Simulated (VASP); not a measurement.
# Au (Pm-3m) in VASP: further runs

Runs on Au. Level: PBEsol. Tasks: relaxation of cell and atoms.

All numbers are computed with VASP 6.6.1; they aren't measurements. Logs are shortened: lines on timing, memory, paths and dates and some standing lists are left out, and cuts for length are marked.

## (1) The cell of the first run

It takes space group Pm-3m (No. 221, cubic). The conventional cell has a = 2.575 Å, b = 2.575 Å, c = 2.575 Å, α = 90.00°, β = 90.00°, γ = 90.00°. Within 3.4 Å of Au (site symmetry m-3m) lie 6 Au at 2.57 Å.

This isn't the form of Au at room conditions, which is fcc.

## (2) Relaxation of cell and atoms, PBEsol, target pressure 26 GPa, at which the enthalpy is minimised

Input file INCAR:

```
SYSTEM = Au
ALGO     = Normal         ! electronic algorithm
EDIFF    = 1E-7           ! SCF threshold, eV
EDIFFG   = -0.005         ! ionic threshold
ENCUT    = 500            ! plane-wave cutoff, eV
GGA      = PS             ! functional
GGA_COMPAT= .FALSE.      
IBRION   = 2              ! ionic algorithm
ISIF     = 3              ! what is computed and relaxed
ISMEAR   = -1             ! smearing method
LASPH    = .TRUE.         ! aspherical terms in the spheres
LCHARG   = .FALSE.        ! write CHGCAR
LREAL    = .FALSE.        ! projectors in reciprocal space
LWAVE    = .FALSE.        ! write WAVECAR
NELM     = 120            ! most SCF steps
NELMIN   = 4            
NSW      = 32             ! ionic steps
PREC     = Accurate       ! precision mode
PSTRESS  = 260.0        
SIGMA    = 0.1            ! smearing width, eV
```

Input file KPOINTS:

```
k-points
0
G
  15 15 15
  0 0 0
```

Input file POSCAR:

```
Au
1.0
    2.5746971948      0.0000000000      0.0000000000
    0.0000000000      2.5746971948      0.0000000000
    0.0000000000      0.0000000000      2.5746971948
Au
1
Direct
    0.0000000000      0.0000000000      0.0000000000
```

Potentials or basis: VASP PAW PBE potentials, release 64 (Au).

On the command line:

```console
cat potpaw_PBE.64/Au/POTCAR > POTCAR
mpirun -np 1 vasp_std > vasp.out
```

OUTCAR:

```text
SYSTEM = Au
   EDIFF = 1E-7
   EDIFFG = -0.005
   ENCUT = 500
   GGA = PS
   IBRION = 2
   ISIF = 3
   ISMEAR = -1
   LASPH = .TRUE.
   LREAL = .FALSE.
   NELM = 120
   NELMIN = 4
   NSW = 32
   PREC = Accurate
   PSTRESS = 260.0

 ion  position               nearest neighbor table
   1  0.000  0.000  0.000-

  LATTYP: Found a simple cubic cell.
 ALAT       =     2.5746971948

  Lattice vectors:

 A1 = (   2.5746971948,   0.0000000000,   0.0000000000)
 A2 = (   0.0000000000,   2.5746971948,   0.0000000000)
 A3 = (   0.0000000000,   0.0000000000,   2.5746971948)

Analysis of symmetry for initial positions (statically):
=====================================================================
 Subroutine PRICEL returns:
 Original cell was already a primitive cell.

 Routine SETGRP: Setting up the symmetry group for a
 simple cubic supercell.

 Subroutine GETGRP returns: Found 48 space group operations
 (whereof 48 operations were pure point group operations)
 out of a pool of 48 trial point group operations.

The static configuration has the point symmetry O_h .

Analysis of symmetry for dynamics (positions and initial velocities):
=====================================================================
 Subroutine PRICEL returns:
 Original cell was already a primitive cell.

 Routine SETGRP: Setting up the symmetry group for a
 simple cubic supercell.

 Subroutine GETGRP returns: Found 48 space group operations
 (whereof 48 operations were pure point group operations)
 out of a pool of 48 trial point group operations.

The dynamic configuration has the point symmetry O_h .

 Subroutine INISYM returns: Found 48 space group operations
 (whereof 48 operations are pure point group operations),
 and found     1 'primitive' translations

----------------------------------------------------------------------------------------

                                     Primitive cell

  volume of cell :      17.0678

  direct lattice vectors                    reciprocal lattice vectors
     2.574697195  0.000000000  0.000000000     0.388395188  0.000000000  0.000000000
     0.000000000  2.574697195  0.000000000     0.000000000  0.388395188  0.000000000
     0.000000000  0.000000000  2.574697195     0.000000000  0.000000000  0.388395188

  length of vectors
     2.574697195  2.574697195  2.574697195     0.388395188  0.388395188  0.388395188

  position of ions in fractional coordinates (direct lattice)
     0.000000000  0.000000000  0.000000000

  ion indices of the primitive-cell ions
   primitive index   ion index
                 1           1

----------------------------------------------------------------------------------------

 KPOINTS: k-points

Automatic generation of k-mesh.
 Grid dimensions read from file:
 generate k-points for:   15   15   15

 Generating k-lattice:

  Cartesian coordinates                     Fractional coordinates (reciprocal lattice)
     0.025893013  0.000000000  0.000000000     0.066666667  0.000000000  0.000000000
     0.000000000  0.025893013  0.000000000     0.000000000  0.066666667  0.000000000
     0.000000000  0.000000000  0.025893013     0.000000000  0.000000000  0.066666667

  Length of vectors
     0.025893013  0.025893013  0.025893013

  Shift w.r.t. Gamma in fractional coordinates (k-lattice)
     0.000000000  0.000000000  0.000000000

 Subroutine IBZKPT returns following result:
 ===========================================

 Found    120 irreducible k-points:

 Following reciprocal coordinates:
            Coordinates               Weight
  0.000000  0.000000  0.000000      1.000000
  0.066667  0.000000  0.000000      6.000000
  0.133333  0.000000  0.000000      6.000000
  0.200000  0.000000  0.000000      6.000000
  0.266667  0.000000  0.000000      6.000000
  0.333333  0.000000  0.000000      6.000000
[... 16 lines left out ...]
  0.266667  0.200000  0.000000     24.000000
  0.333333  0.200000  0.000000     24.000000
 [... further k-points ...]
   k-points           NKPTS =    120   k-points in BZ     NKDIM =    120   number of bands    NBANDS=      9
   number of dos      NEDOS =    301   number of ions     NIONS =      1
   total plane-waves  NPLWV =   8000
   dimension x,y,z NGX =    20 NGY =   20 NGZ =   20
   dimension x,y,z NGXF=    40 NGYF=   40 NGZF=   40
   ions per type =               1
   NGX,Y,Z   is equivalent  to a cutoff of  12.91, 12.91, 12.91 a.u.
   NGXF,Y,Z  is equivalent  to a cutoff of  25.83, 25.83, 25.83 a.u.
 SYSTEM =  Au
   PREC   = accura    normal or accurate (medium, high low for compatibility)
   ISTART =      0    job   : 0-new  1-cont  2-samecut
   ICHARG =      2    charge: 1-file 2-atom 10-const
   ISPIN  =      1    spin polarized calculation?
   LNONCOLLINEAR =      F non collinear calculations
   LSORBIT =      F    spin-orbit coupling
   LASPH  =      T    aspherical Exc in radial PAW
   ENCUT  =  500.0 eV  36.75 Ry    6.06 a.u.   4.69  4.69  4.69*2*pi/ulx,y,z
   NELM   =    120;   NELMIN=  4; NELMDL= -5     # of ELM steps
   EDIFF  = 0.1E-06   stopping-criterion for ELM
   LREAL  =      F    real-space projection
   EDIFFG = -.5E-02   stopping-criterion for IOM
   NSW    =     32    number of steps for IOM
   IBRION =      2    ionic relax: 0-MD 1-quasi-New 2-CG
   NFREE  =      1    steps in history (QN), initial steepest desc. (CG)
   ISIF   =      3    stress and relaxation
   ISYM   =      2    0-nonsym 1-usesym 2-fastsym
   POTIM  = 0.5000    time-step for ionic-motion
   TEBEG  =    0.0;   TEEND  =   0.0 temperature during run
   PSTRESS=  260.0 pullay stress
   NELECT =      11.0000    total number of electrons
   NUPDOWN=      -1.0000    fix difference up-down
   EMIN   =  10.00;   EMAX   =-10.00  energy-range for DOS
   EFERMI =   0.00;   METHOD = LEGACY
   ISMEAR =    -1;   SIGMA  =   0.10  broadening in eV -4-tet -1-fermi 0-gaus
   EFERMI_NEDOS =   21; number of points for ismear=-14 and -15
   IALGO  =     38    algorithm
   IMIX   =      4    mixing-type and parameters
     AMIX     =   0.40;   BMIX     =  1.00
     AMIX_MAG =   1.60;   BMIX_MAG =  1.00
  volume/ion in A,a.u.               =      17.07       115.18
  Fermi-wavevector in a.u.,A,eV,Ry     =   1.414098  2.672258 27.207212  1.999674
  Thomas-Fermi vector in A             =   2.535676
   LORBIT       =      0    0 simple, 1 ext, 2 COOP (PROOUT), +10 PAW based schemes
   GGA     = PS    functional components
   LHFCALC =     F    Hartree Fock is set to
   AEXX    =    0.0000 exact exchange contribution
   IVDW    =     0    specifies the selected vdW correction
   LEPSILON=     F    determine dielectric tensor
   LRPA    =     F    only Hartree local field effects (RPA)
 conjugate gradient relaxation of ions
 non-spin polarized calculation
  energy-cutoff  :      500.00
  volume of cell :       17.07
 maximum number of plane-waves:       461
 NGX is ok and might be reduce to    20

--------------------------------------- Ionic step        1  -------------------------------------------

 number of electron      10.9999996 magnetization

 Free energy of the ion-electron system (eV)
  ---------------------------------------------------
  ext. energy  EPLUGINS =         0.00000000
  ---------------------------------------------------
  free energy    TOTEN  =        -3.48372258 eV

  energy without entropy =       -3.46895348  energy(sigma->0) =       -3.47633803

------------------------ aborting loop because EDIFF is reached ----------------------------------------

  FORCE on cell =-STRESS in cart. coord.  units (eV):
  Direction    XX          YY          ZZ          XY          YZ          ZX
  --------------------------------------------------------------------------------------
  -------------------------------------------------------------------------------------
  Total        2.7330481      2.7330481      2.7330481      0.0000000      0.0000000     -0.0000000
  in kB      256.5543436    256.5543436    256.5543436      0.0000000      0.0000000     -0.0000000
  external PRESSURE =      -3.4456564 kB  Pullay stress =     260.0000000 kB

 VOLUME and BASIS-vectors are now :
 -----------------------------------------------------------------------------
  energy-cutoff  :      500.00
  volume of cell :       17.07
      direct lattice vectors                 reciprocal lattice vectors
     2.574697195  0.000000000  0.000000000     0.388395188  0.000000000  0.000000000
     0.000000000  2.574697195  0.000000000     0.000000000  0.388395188  0.000000000
     0.000000000  0.000000000  2.574697195     0.000000000  0.000000000  0.388395188
[... 44 lines left out ...]
  FREE ENERGIE OF THE ION-ELECTRON SYSTEM (eV)
  ---------------------------------------------------
  free  energy   TOTEN  =        -3.4688358251 eV

  energy  without entropy=       -3.4541682404  energy(sigma->0) =       -3.46150203

  enthalpy is  TOTEN    =        -0.7137695811 eV   P V=        2.7550662440

--------------------------------------- Ionic step        3  -------------------------------------------

 number of electron      10.9999996 magnetization

 Free energy of the ion-electron system (eV)
  ---------------------------------------------------
  ext. energy  EPLUGINS =         0.00000000
  ---------------------------------------------------
  free energy    TOTEN  =        -3.48012807 eV

  energy without entropy =       -3.46538231  energy(sigma->0) =       -3.47275519

 E-fermi :   8.9780     XC(G=0): -12.7595

 val. band max:        8.9333155949   @ k =   0.4667   0.4667   0.1333
 cond. band min:       8.9802341949   @ k =   0.4667   0.4667   0.2000
 fundamental gap:      0.0469186000
 Fermi energy:         8.9780002415

 k-point     1 :       0.0000    0.0000    0.0000
  band No.  band energies     occupation
      1      -0.6312      2.00000
      2       1.7912      2.00000
      3       1.7912      2.00000
      4       7.5719      2.00000
      5       7.5719      2.00000
      6       7.5719      2.00000
      7      23.8582      0.00000
      8      23.8582      0.00000
      9      23.8582      0.00000

 k-point     2 :       0.0667    0.0000    0.0000
  band No.  band energies     occupation
      1      -0.5021      2.00000
      2       1.8136      2.00000
      3       1.9039      2.00000
      4       7.4657      2.00000
      5       7.4657      2.00000
      6       7.5804      2.00000
      7      22.9046      0.00000
      8      24.0822      0.00000
      9      24.0822      0.00000
[... 253 lines left out ...]
 k-point    24 :       0.3333    0.2000    0.0000
  band No.  band energies     occupation
      1       1.9822      2.00000
      2       3.2205      2.00000
      3       4.2743      2.00000
      4       6.0852      2.00000
      5       6.4871      2.00000
      6       6.9904      2.00000
      7      16.1294      0.00000
      8      22.2272      0.00000
      9      27.3119      0.00000

 [... further k-points ...]

------------------------ aborting loop because EDIFF is reached ----------------------------------------

  FORCE on cell =-STRESS in cart. coord.  units (eV):
  Direction    XX          YY          ZZ          XY          YZ          ZX
  --------------------------------------------------------------------------------------
  -------------------------------------------------------------------------------------
  Total        2.7677345      2.7677345      2.7677345      0.0000000      0.0000000     -0.0000000
  in kB      260.1503287    260.1503287    260.1503287      0.0000000      0.0000000     -0.0000000
  external PRESSURE =       0.1503287 kB  Pullay stress =     260.0000000 kB

 VOLUME and BASIS-vectors are now :
 -----------------------------------------------------------------------------
  energy-cutoff  :      500.00
  volume of cell :       17.05
      direct lattice vectors                 reciprocal lattice vectors
     2.573575281  0.000000000 -0.000000000     0.388564503 -0.000000000 -0.000000000
     0.000000000  2.573575281 -0.000000000    -0.000000000  0.388564503 -0.000000000
     0.000000000  0.000000000  2.573575281     0.000000000  0.000000000  0.388564503

 POSITION                                       TOTAL-FORCE (eV/Angst)
 -----------------------------------------------------------------------------------
      0.00000      0.00000      0.00000         0.000000      0.000000      0.000000
 -----------------------------------------------------------------------------------
    total drift:                                0.000000      0.000000      0.000000

  FREE ENERGIE OF THE ION-ELECTRON SYSTEM (eV)
  ---------------------------------------------------
  free  energy   TOTEN  =        -3.4801280715 eV

  energy  without entropy=       -3.4653823143  energy(sigma->0) =       -3.47275519

  enthalpy is  TOTEN    =        -0.7139929225 eV   P V=        2.7661351489

 reached required accuracy - stopping structural energy minimisation
```

It took 27 s on 1 thread of Intel Xeon 8481C, shared host; peak memory 0.14 GiB.

What came out:

```yaml
Free_energy: -3.4801 eV
Relaxed_volume: 17.05 Å³/atom
Relaxed_cell: a = 2.574 Å, b = 2.574 Å, c = 2.574 Å, α = 90.00°, β = 90.00°, γ = 90.00°
Space_group_after_relaxing_to_0.1_Å: Pm-3m (No. 221)
Energy_change_on_relaxing_the_run_minimises_the_enthalpy: +3.6 meV/atom
Ionic_steps: 3
Pressure_after_relaxing: 26.0 GPa
Band_gap_on_the_k_mesh: zero (an odd number of electrons rules out a gap without spin polarisation)
```

Step by step:
| step | energy change (eV) | largest force (eV/Å) | pressure (GPa) | volume (Å³) |
| --- | --- | --- | --- | --- |
| 1 | 0.0000 | 0.0000 | 25.66 | 17.07 |
| 2 | 0.0149 | 0.0000 | 27.05 | 16.98 |
| 3 | 0.0036 | 0.0000 | 26.02 | 17.05 |

Final structure:
```
Au
1.0
     2.57358    0.00000    0.00000
     0.00000    2.57358    0.00000
     0.00000    0.00000    2.57358
Au
1
Direct
  0.00000 0.00000 0.00000
```

Levels at points of the mesh, in eV from the Fermi level:
| k point | band 2 | band 3 | band 4 | band 5 | band 6 | band 7 | band 8 | band 9 |
| --- | --- | --- | --- | --- | --- | --- | --- | --- |
| (0.00, 0.00, 0.00) | -7.19 | -7.19 | -1.41 | -1.41 | -1.41 | 14.88 | 14.88 | 14.88 |

Caveat: the cell is relaxed towards a set pressure, so the run minimises the enthalpy, not the energy; the PAW data sets were made with another functional, which shifts forces and pressure a little; spin-orbit coupling is left out, which moves the levels of the heavy elements.

## (3) Relaxation of cell and atoms, PBEsol, target pressure 26 GPa, at which the enthalpy is minimised

This run uses another cell than the first one, of 16.23 Å³/atom.

Input file INCAR:

```
SYSTEM = Au
PREC = Accurate
ENCUT = 500
EDIFF = 1E-7
ISMEAR = -1
SIGMA = 0.1
LREAL = .FALSE.
LASPH = .TRUE.
NELM = 120
ALGO = Normal
ISIF = 3
LWAVE = .FALSE.
LCHARG = .FALSE.
GGA = PS
IBRION = 2
NSW = 60
EDIFFG = -0.005
PSTRESS = 260.0
GGA_COMPAT = .FALSE.
NELMIN = 4
```

Input file KPOINTS:

```
Automatic mesh
0
G
  15 15 15
  0 0 0
```

Input file POSCAR:

```
Au
1.0
    2.5320027017      0.0000000000      0.0000000000
    0.0000000000      2.5320027017      0.0000000000
    0.0000000000      0.0000000000      2.5320027017
Au
1
Direct
    0.0000000000      0.0000000000      0.0000000000
```

Potentials or basis: VASP PAW PBE potentials, release 64 (Au).

On the command line:

```console
cat potpaw_PBE.64/Au/POTCAR > POTCAR
mpirun -np 1 vasp_std > vasp.out
```

Wall time 1.8 min (1 thread of Intel Xeon 8481C, shared host); peak memory 0.13 GiB.

It converged, with:

| Item | Value |
| --- | --- |
| Free energy | -3.4796 eV |
| Relaxed volume | 17.05 Å³/atom |
| Relaxed cell | a = 2.574 Å, b = 2.574 Å, c = 2.574 Å, α = 90.00°, β = 90.00°, γ = 90.00° |
| Space group after relaxing (to 0.1 Å) | Pm-3m (No. 221) |
| Energy change on relaxing (the run minimises the enthalpy) | -167.1 meV/atom |
| Ionic steps | 16 |
| Pressure after relaxing | 26.0 GPa |
| Band gap on the k mesh | zero (an odd number of electrons rules out a gap without spin polarisation) |

The path:
```tsv
step	energy change (eV)	largest force (eV/Å)	pressure (GPa)	volume (Å³)
1	0.0000	0.0000	40.54	16.23
2	-0.3395	0.0000	-2.46	19.95
3	-0.1774	0.0000	25.03	17.11
4	-0.1681	0.0000	25.90	17.05
5	-0.1654	0.0000	26.17	17.04
6	-0.1655	0.0000	26.17	17.04
7	-0.1657	0.0000	26.15	17.04
8	-0.1657	0.0000	26.14	17.04
9	-0.1657	0.0000	26.14	17.04
10	-0.1657	0.0000	26.14	17.04
11	-0.1657	0.0000	26.14	17.04
12	-0.1658	0.0000	26.14	17.04
13	-0.1659	0.0000	26.13	17.04
14	-0.1660	0.0000	26.11	17.04
15	-0.1664	0.0000	26.08	17.04
16	-0.1671	0.0000	26.02	17.05
```

Final structure:
```
Au
1.0
     2.57359    0.00000    0.00000
     0.00000    2.57359    0.00000
     0.00000    0.00000    2.57359
Au
1
Direct
  0.00000 0.00000 0.00000
```

Levels at points of the mesh, in eV from the Fermi level:
| k point | band 4 | band 5 | band 6 | band 7 | band 8 | band 9 |
| --- | --- | --- | --- | --- | --- | --- |
| (0.00, 0.00, 0.00) | -1.41 | -1.41 | -1.41 | 14.88 | 14.88 | 14.88 |

Caveat: the cell is relaxed towards a set pressure, so the run minimises the enthalpy, not the energy; the PAW data sets were made with another functional, which shifts forces and pressure a little; spin-orbit coupling is left out, which moves the levels of the heavy elements.

The gap in the log of VASP goes by the Fermi energy; the results here count the filled bands.